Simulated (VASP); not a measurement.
# Al2Cu in VASP: single point with PBE

Aim: the single point of Al2Cu with PBE.

Program: VASP 6.6.1. These are calculated values, not measurements. Logs are shortened: lines on timing, memory, paths and dates and some standing lists are left out, and cuts for length are marked.

### Step 1. The cell of the first run

The cell holds a slab with vacuum, 12 atoms: a = 4.877 Å, b = 4.935 Å, c = 26.524 Å, α = 90.00°, β = 90.00°, γ = 119.61°.

### Step 2. Single point, PBE

INCAR

```
SYSTEM = Al2Cu
ALGO     = Normal         ! electronic algorithm
DIPOL    = 0.5 0.5 0.455
EDIFF    = 1E-6           ! SCF threshold, eV
ENCUT    = 520            ! plane-wave cutoff, eV
GGA      = PE             ! functional
GGA_COMPAT= .FALSE.      
IDIPOL   = 3            
ISIF     = 2              ! what is computed and relaxed
ISMEAR   = 0              ! smearing method
LASPH    = .TRUE.         ! aspherical terms in the spheres
LCHARG   = .TRUE.         ! write CHGCAR
LDIPOL   = .TRUE.       
LELF     = .TRUE.         ! ELF
LREAL    = .FALSE.        ! projectors in reciprocal space
LVACPOTAV= .TRUE.       
LVHAR    = .TRUE.       
LWAVE    = .FALSE.        ! write WAVECAR
NBANDS   = 46             ! bands
NELM     = 120            ! most SCF steps
NELMDL   = -8           
PREC     = Accurate       ! precision mode
SIGMA    = 0.1            ! smearing width, eV
```

KPOINTS

```
k-points
0
G
  6 6 1
  0 0 0
```

POSCAR

```
Al2Cu
1.0
    4.8770000000      0.0000000000      0.0000000000
   -2.4385000000      4.2900168400      0.0000000000
    0.0000000000      0.0000000000     26.5235302631
Al Cu
8 4
Direct
    0.4081000000      0.8162000000      0.3204701605
    0.0919000000      0.1838000000      0.3204701605
    0.7500000000      0.5000000000      0.3716135523
    0.2500000000      0.5000000000      0.4310705765
    0.9018122572      0.8051419762      0.4818157435
    0.5806537330      0.1628012481      0.4834509097
    0.2493743493      0.5016339181      0.5311827093
    0.7352850013      0.4731831678      0.5855426575
    0.7500000000      0.0000000000      0.4013420597
    0.2500000000      0.0000000000      0.4013420597
    0.2499323949      0.0031270981      0.5638889759
    0.7503163464      0.0029550211      0.5638660663
```

Potentials or basis: VASP PAW PBE potentials, release 64 (Al, Cu).

Command:

```bash
$ cat potpaw_PBE.64/Al/POTCAR potpaw_PBE.64/Cu/POTCAR > POTCAR
$ mpirun -np 1 vasp_std > vasp.out
```

OUTCAR:

```text
SYSTEM = Al2Cu
   EDIFF = 1E-6
   ENCUT = 520
   GGA = PE
   ISIF = 2
   ISMEAR = 0
   LASPH = .TRUE.
   LREAL = .FALSE.
   NELM = 120
   NELMDL = -8
   PREC = Accurate

 ion  position               nearest neighbor table
   1  0.408  0.816  0.320-  10 2.59   9 2.59   2 2.71   2 2.90   2 2.90   3 3.10   3 3.10   4 3.23
                             3 3.23
   2  0.092  0.184  0.320-  10 2.59   9 2.59   1 2.71   1 2.90   1 2.90   3 3.10   3 3.10   4 3.23
                             3 3.23
   3  0.750  0.500  0.372-   9 2.59  10 2.59   9 2.59  10 2.59   4 2.90   4 2.90   1 3.10   2 3.10
                             2 3.10   1 3.10   5 3.20   2 3.23   1 3.23   6 3.30
   4  0.250  0.500  0.431-   9 2.59  10 2.59  10 2.59   9 2.59   7 2.66   3 2.90   3 2.90   5 3.07
                             5 3.08   6 3.15   6 3.16   6 3.16   1 3.23   2 3.23   5 3.27
   5  0.902  0.805  0.482-   9 2.59  10 2.60  11 2.63  12 2.64   6 2.76   6 2.88   6 2.88   7 3.06
                             7 3.06   4 3.07   4 3.08   8 3.10   3 3.20   7 3.26   4 3.27
   6  0.581  0.163  0.483-  12 2.55  11 2.55  10 2.59   9 2.59   5 2.76   5 2.88   5 2.88   8 3.02
                             7 3.11   7 3.11   7 3.11   4 3.15   4 3.16   4 3.16   3 3.30
   7  0.249  0.502  0.531-  11 2.61  12 2.61  12 2.62  11 2.62   4 2.66   8 2.83   8 2.84   5 3.06
                             5 3.06   6 3.11   6 3.11   6 3.11   5 3.26
   8  0.735  0.473  0.586-  11 2.43  12 2.43  12 2.64  11 2.64   7 2.83   7 2.84   6 3.02   5 3.10

   9  0.750  0.000  0.401-  10 2.44  10 2.44   1 2.59   2 2.59   3 2.59   3 2.59   4 2.59   4 2.59
                             6 2.59   5 2.59
  10  0.250  0.000  0.401-   9 2.44   9 2.44   6 2.59   2 2.59   1 2.59   3 2.59   3 2.59   4 2.59
                             4 2.59   5 2.60
  11  0.250  0.003  0.564-   8 2.43  12 2.44  12 2.44   6 2.55   7 2.61   7 2.62   5 2.63   8 2.64

  12  0.750  0.003  0.564-   8 2.43  11 2.44  11 2.44   6 2.55   7 2.61   7 2.62   5 2.64   8 2.64

  LATTYP: Found a base centered orthorhombic cell.
 ALAT       =     4.8770000000
 B/A-ratio  =     1.7592851507
 C/A-ratio  =     5.4384929799

  Lattice vectors:

 A1 = (   2.4385000000,  -4.2900168400,   0.0000000000)
 A2 = (   2.4385000000,   4.2900168400,   0.0000000000)
 A3 = (   0.0000000000,   0.0000000000,  26.5235302631)

Analysis of symmetry for initial positions (statically):
=====================================================================
 Subroutine PRICEL returns:
 Original cell was already a primitive cell.

 Routine SETGRP: Setting up the symmetry group for a
 base centered orthorhombic supercell.

 Subroutine GETGRP returns: Found  1 space group operations
 (whereof  1 operations were pure point group operations)
 out of a pool of  8 trial point group operations.

[... 149 lines left out ...]
     AMIX_MAG =   1.60;   BMIX_MAG =  1.00
  volume/ion in A,a.u.               =      46.24       312.07
  Fermi-wavevector in a.u.,A,eV,Ry     =   0.813136  1.536605  8.996049  0.661191
  Thomas-Fermi vector in A             =   1.922807
   LORBIT       =      0    0 simple, 1 ext, 2 COOP (PROOUT), +10 PAW based schemes
   GGA     = PE    functional components
   LHFCALC =     F    Hartree Fock is set to
   AEXX    =    0.0000 exact exchange contribution
   IVDW    =     0    specifies the selected vdW correction
   LEPSILON=     F    determine dielectric tensor
   LRPA    =     F    only Hartree local field effects (RPA)
 non-spin polarized calculation
 Gauss-broadening in eV      SIGMA  =   0.10
  energy-cutoff  :      520.00
  volume of cell :      554.94
 maximum number of plane-waves:     14998
   NGX = 19   NGY = 19   NGZ = 99

 dipolmoment           0.000000      0.000000      0.018093 electrons x Angstroem

 number of electron      67.9999954 magnetization

 dipolmoment           0.000000      0.000000     -0.009225 electrons x Angstroem

 Free energy of the ion-electron system (eV)
  ---------------------------------------------------
  ext. energy  EPLUGINS =         0.00000000
  ---------------------------------------------------
  free energy    TOTEN  =       -43.89288905 eV

  energy without entropy =      -43.87720076  energy(sigma->0) =      -43.88504490

 E-fermi :  -0.3256     XC(G=0):  -4.2332

 val. band max:       -0.3541970065   @ k =   0.0000   0.1667   0.0000
 cond. band min:      -0.3024500639   @ k =  -0.3333   0.1667   0.0000
 fundamental gap:      0.0517469426
 Fermi energy:        -0.3256461446

 k-point     1 :       0.0000    0.0000    0.0000
  band No.  band energies     occupation
      1     -10.6397      2.00000
      2      -9.3914      2.00000
      3      -7.4417      2.00000
      4      -5.7994      2.00000
      5      -5.5069      2.00000
      6      -5.3564      2.00000
[... 969 lines left out ...]
     45       4.3579      0.00000
     46       4.5450      0.00000

------------------------ aborting loop because EDIFF is reached ----------------------------------------

  FORCE on cell =-STRESS in cart. coord.  units (eV):
  Direction    XX          YY          ZZ          XY          YZ          ZX
  --------------------------------------------------------------------------------------
  -------------------------------------------------------------------------------------
  Total       -2.9472384     -1.9353970     -2.1028105     -0.0020993      0.6148071      0.0218120
  in kB       -8.5090831     -5.5877576     -6.0711036     -0.0060608      1.7750327      0.0629744
  external PRESSURE =      -6.7226481 kB  Pullay stress =       0.0000000 kB

 VOLUME and BASIS-vectors are now :
 -----------------------------------------------------------------------------
  energy-cutoff  :      520.00
  volume of cell :      554.94
      direct lattice vectors                 reciprocal lattice vectors
     4.877000000  0.000000000  0.000000000     0.205044084  0.116549659  0.000000000
    -2.438500000  4.290016840  0.000000000     0.000000000  0.233099318  0.000000000
     0.000000000  0.000000000 26.523530263     0.000000000  0.000000000  0.037702372

 POSITION                                       TOTAL-FORCE (eV/Angst)
 -----------------------------------------------------------------------------------
     -0.00000      3.50151      8.50000         0.000690      0.095497      0.033025
      0.00000      0.78851      8.50000         0.000948     -0.141501      0.041963
      2.43850      2.14501      9.85650        -0.002609      0.013832      0.090080
      0.00000      2.14501     11.43351         0.001319     -0.029979     -0.309020
      2.43480      3.45407     12.77945         0.001424      0.008348      0.233724
      2.43486      0.69842     12.82282        -0.000525      0.146650     -0.076785
     -0.00704      2.15202     14.08884         0.000748     -0.049404      0.592856
      2.43213      2.02996     15.53066         0.002303      0.903680     -0.481767
      3.65775      0.00000     10.64501        -0.006939     -0.005911      0.123640
      1.21925      0.00000     10.64501         0.001929     -0.006603      0.123358
      1.21129      0.01342     14.95633        -0.307122     -0.467770     -0.187571
      3.65209      0.01268     14.95572         0.307834     -0.466839     -0.183502
 -----------------------------------------------------------------------------------
    total drift:                               -0.001225      0.000831      0.002057

  FREE ENERGIE OF THE ION-ELECTRON SYSTEM (eV)
  ---------------------------------------------------
  free  energy   TOTEN  =       -43.8928890458 eV

  energy  without entropy=      -43.8772007639  energy(sigma->0) =      -43.88504490

 vacuum level on the upper side and lower side of the slab         3.940         4.020
```

It took 42 min on 1 thread of AMD EPYC 7R13, shared host; peak memory 0.79 GiB.

Results:

- Free energy: -43.8929 eV
- Largest force: 1.024 eV/Å
- Band gap on the k mesh: zero (bands 34 and 35 overlap by 1.41 eV)

Forces in eV/Å, atoms in the order of the input:
```
Al   0.001  0.095  0.033
Al   0.001 -0.142  0.042
Al  -0.003  0.014  0.090
Al   0.001 -0.030 -0.309
Al   0.001  0.008  0.234
Al  -0.001  0.147 -0.077
Al   0.001 -0.049  0.593
Al   0.002  0.904 -0.482
Cu  -0.007 -0.006  0.124
Cu   0.002 -0.007  0.123
Cu  -0.307 -0.468 -0.188
Cu   0.308 -0.467 -0.184
```

Levels at points of the mesh, in eV from the Fermi level:
```
           k point  band 31  band 32  band 33  band 34  band 35  band 36  band 37  band 38
(0.00, 0.00, 0.00)    -1.27    -0.94    -0.76    -0.64    -0.58    -0.30     0.67     0.99
(0.50, 0.00, 0.00)    -1.78    -1.70    -0.63    -0.15     0.27     0.55     1.41     1.83
(0.50, 0.50, 0.00)    -1.78    -1.70    -0.63    -0.15     0.27     0.55     1.41     1.83
(0.00, 0.50, 0.00)    -1.64    -1.62    -0.22    -0.06     0.02     0.39     1.81     2.15
```
